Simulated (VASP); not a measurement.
# BiMo3 (P-6m2) in VASP: single point with PBE

Aim: the single point of BiMo3 with PBE.

Program: VASP 6.6.1. These are calculated values, not measurements. Logs are shortened: lines on timing, memory, paths and dates and some standing lists are left out, and cuts for length are marked.

### Step 1. The cell of the first run

It takes space group P-6m2 (No. 187, hexagonal). The conventional cell has a = 3.201 Å, b = 3.201 Å, c = 8.453 Å, α = 90.00°, β = 90.00°, γ = 120.00°. Bi (site symmetry -6m2) has 6 Mo at 2.97 Å and 6 Bi at 3.20 Å within 3.9 Å. Mo (site symmetry -6m2) has 12 Mo at 2.65 to 3.20 Å within 3.5 Å. Mo (site symmetry 3m) has 9 Mo at 2.65 to 3.20 Å and 3 Bi at 2.97 Å within 3.5 Å.

The cell was generated, and may not be a known phase.

### Step 2. Single point, PBE

The input, INCAR:

```
SYSTEM = BiMo3
PREC = Accurate ; ENCUT = 500
EDIFF = 1E-6 ; ISMEAR = 0
SIGMA = 0.2 ; LREAL = .False.
LASPH = .True. ; NELM = 120
ALGO = Normal ; ISIF = 2
LWAVE = .False. ; LCHARG = .False.
GGA = PE ; NBANDS = 36
GGA_COMPAT = .False.
```

The input, KPOINTS:

```
regular mesh
0
Gamma
  7 7 2
  0 0 0
```

The input, POSCAR:

```
BiMo3
1.0
    3.2010134893      0.0000000029      0.0000000000
   -1.6005067471      2.7721589982      0.0000000000
    0.0000000000      0.0000000000      8.4530785269
Bi Mo
1 3
Direct
    0.0000000000      0.0000000000      0.5000000000
    0.0000000000      0.0000000000      0.0000000000
    0.6666666667      0.3333333333      0.7757931213
    0.6666666667      0.3333333333      0.2242068787
```

Potentials or basis: VASP PAW PBE potentials, release 64 (Bi_d, Mo_sv).

Started as:

```
> cat potpaw_PBE.64/Bi_d/POTCAR potpaw_PBE.64/Mo_sv/POTCAR > POTCAR
> mpirun -np 1 vasp_std > vasp.out
```

OUTCAR:

```text
SYSTEM = BiMo3
   PREC = Accurate
   ENCUT = 500
   EDIFF = 1E-6
   ISMEAR = 0
   LREAL = .False.
   LASPH = .True.
   NELM = 120
   ISIF = 2
   GGA = PE

 ion  position               nearest neighbor table
   1  0.000  0.000  0.500-   3 2.97   4 2.97   3 2.97   4 2.97   3 2.97   4 2.97
   2  0.000  0.000  0.000-   3 2.65   4 2.65   3 2.65   4 2.65   3 2.65   4 2.65
   3  0.667  0.333  0.776-   2 2.65   2 2.65   2 2.65   1 2.97   1 2.97   1 2.97
   4  0.667  0.333  0.224-   2 2.65   2 2.65   2 2.65   1 2.97   1 2.97   1 2.97

  LATTYP: Found a hexagonal cell.
 ALAT       =     3.2010134893
 C/A-ratio  =     2.6407506732

  Lattice vectors:

 A1 = (   3.2010134893,   0.0000000029,   0.0000000000)
 A2 = (  -1.6005067471,   2.7721589982,   0.0000000000)
 A3 = (   0.0000000000,   0.0000000000,   8.4530785269)

Analysis of symmetry for initial positions (statically):
=====================================================================
 Subroutine PRICEL returns:
 Original cell was already a primitive cell.

 Routine SETGRP: Setting up the symmetry group for a
 hexagonal supercell.

 Subroutine GETGRP returns: Found 12 space group operations
 (whereof 12 operations were pure point group operations)
 out of a pool of 24 trial point group operations.

The static configuration has the point symmetry D_3h.

Analysis of symmetry for dynamics (positions and initial velocities):
=====================================================================
 Subroutine PRICEL returns:
 Original cell was already a primitive cell.

 Routine SETGRP: Setting up the symmetry group for a
 hexagonal supercell.

 Subroutine GETGRP returns: Found 12 space group operations
 (whereof 12 operations were pure point group operations)
 out of a pool of 24 trial point group operations.

The dynamic configuration has the point symmetry D_3h.

 Subroutine INISYM returns: Found 12 space group operations
 (whereof 12 operations are pure point group operations),
 and found     1 'primitive' translations

----------------------------------------------------------------------------------------

                                     Primitive cell

  volume of cell :      75.0102

  direct lattice vectors                    reciprocal lattice vectors
     3.201013489  0.000000003  0.000000000     0.312401058  0.180364835  0.000000000
    -1.600506747  2.772158998  0.000000000    -0.000000000  0.360729670  0.000000000
     0.000000000  0.000000000  8.453078527     0.000000000  0.000000000  0.118300096

[... 78 lines left out ...]
   EDIFF  = 0.1E-05   stopping-criterion for ELM
   LREAL  =      F    real-space projection
   EDIFFG = 0.1E-04   stopping-criterion for IOM
   NSW    =      0    number of steps for IOM
   IBRION =     -1    ionic relax: 0-MD 1-quasi-New 2-CG
   NFREE  =      0    steps in history (QN), initial steepest desc. (CG)
   ISIF   =      2    stress and relaxation
   ISYM   =      2    0-nonsym 1-usesym 2-fastsym
   POTIM  = 0.5000    time-step for ionic-motion
   TEBEG  =    0.0;   TEEND  =   0.0 temperature during run
   PSTRESS=    0.0 pullay stress
   NELECT =      57.0000    total number of electrons
   NUPDOWN=      -1.0000    fix difference up-down
   EMIN   =  10.00;   EMAX   =-10.00  energy-range for DOS
   EFERMI =   0.00;   METHOD = LEGACY
   ISMEAR =     0;   SIGMA  =   0.20  broadening in eV -4-tet -1-fermi 0-gaus
   EFERMI_NEDOS =   21; number of points for ismear=-14 and -15
   IALGO  =     38    algorithm
   IMIX   =      4    mixing-type and parameters
     AMIX     =   0.40;   BMIX     =  1.00
     AMIX_MAG =   1.60;   BMIX_MAG =  1.00
  volume/ion in A,a.u.               =      18.75       126.55
  Fermi-wavevector in a.u.,A,eV,Ry     =   1.493916  2.823092 30.365291  2.231786
  Thomas-Fermi vector in A             =   2.606256
   LORBIT       =      0    0 simple, 1 ext, 2 COOP (PROOUT), +10 PAW based schemes
   GGA     = PE    functional components
   LHFCALC =     F    Hartree Fock is set to
   AEXX    =    0.0000 exact exchange contribution
   IVDW    =     0    specifies the selected vdW correction
   LEPSILON=     F    determine dielectric tensor
   LRPA    =     F    only Hartree local field effects (RPA)
 non-spin polarized calculation
 Gauss-broadening in eV      SIGMA  =   0.20
  energy-cutoff  :      500.00
  volume of cell :       75.01
 maximum number of plane-waves:      1917
 NGX is ok and might be reduce to    24

 number of electron      56.9999988 magnetization

 Free energy of the ion-electron system (eV)
  ---------------------------------------------------
  ext. energy  EPLUGINS =         0.00000000
  ---------------------------------------------------
  free energy    TOTEN  =       -34.13494932 eV

  energy without entropy =      -34.07114389  energy(sigma->0) =      -34.10304661

 E-fermi :  11.3174     XC(G=0): -12.4554

 val. band max:       11.3111245620   @ k =   0.4286   0.1429   0.0000
 cond. band min:      11.3345093370   @ k =   0.2857   0.2857   0.5000
 fundamental gap:      0.0233847751
 Fermi energy:        11.3173645197

 k-point     1 :       0.0000    0.0000    0.0000
  band No.  band energies     occupation
      1     -49.6792      2.00000
      2     -49.5067      2.00000
      3     -49.3471      2.00000
      4     -24.2055      2.00000
      5     -23.6623      2.00000
      6     -23.6623      2.00000
[... 613 lines left out ...]
     35      14.4982      0.00000
     36      14.6687      0.00000

------------------------ aborting loop because EDIFF is reached ----------------------------------------

  FORCE on cell =-STRESS in cart. coord.  units (eV):
  Direction    XX          YY          ZZ          XY          YZ          ZX
  --------------------------------------------------------------------------------------
  -------------------------------------------------------------------------------------
  Total        0.1144437      0.1144437      0.1235762      0.0000000      0.0000000      0.0000000
  in kB        2.4444533      2.4444533      2.6395194      0.0000000      0.0000000      0.0000000
  external PRESSURE =       2.5094754 kB  Pullay stress =       0.0000000 kB

 VOLUME and BASIS-vectors are now :
 -----------------------------------------------------------------------------
  energy-cutoff  :      500.00
  volume of cell :       75.01
      direct lattice vectors                 reciprocal lattice vectors
     3.201013489  0.000000003  0.000000000     0.312401058  0.180364835  0.000000000
    -1.600506747  2.772158998  0.000000000    -0.000000000  0.360729670  0.000000000
     0.000000000  0.000000000  8.453078527     0.000000000  0.000000000  0.118300096

 POSITION                                       TOTAL-FORCE (eV/Angst)
 -----------------------------------------------------------------------------------
      0.00000      0.00000      4.22654         0.000000      0.000000      0.000000
      0.00000      0.00000      0.00000         0.000000     -0.000000      0.000000
      1.60051      0.92405      6.55784        -0.000000      0.000000     -0.035314
      1.60051      0.92405      1.89524        -0.000000     -0.000000      0.035314
 -----------------------------------------------------------------------------------
    total drift:                               -0.000001      0.000000      0.000000

  FREE ENERGIE OF THE ION-ELECTRON SYSTEM (eV)
  ---------------------------------------------------
  free  energy   TOTEN  =       -34.1349493205 eV

  energy  without entropy=      -34.0711438913  energy(sigma->0) =      -34.10304661
```

Wall time 41 s (1 thread of Intel Xeon 8481C, shared host); peak memory 0.2 GiB.

Results:

```yaml
Free_energy: -34.1349 eV
Pressure: 0.3 GPa
Largest_force: 0.035 eV/Å
Band_gap_on_the_k_mesh: zero (an odd number of electrons rules out a gap without spin polarisation)
```

Forces on the atoms (eV/Å):
```
Bi   0.000  0.000  0.000
Mo   0.000  0.000  0.000
Mo   0.000  0.000 -0.035
Mo   0.000  0.000  0.035
```

Caveat: the k points lie up to 0.37 Å⁻¹ apart, too coarse for converged energies and pressures of a metal; spin-orbit coupling is left out, which moves the levels of the heavy elements.

The gap in the log of VASP goes by the Fermi energy; the results here count the filled bands.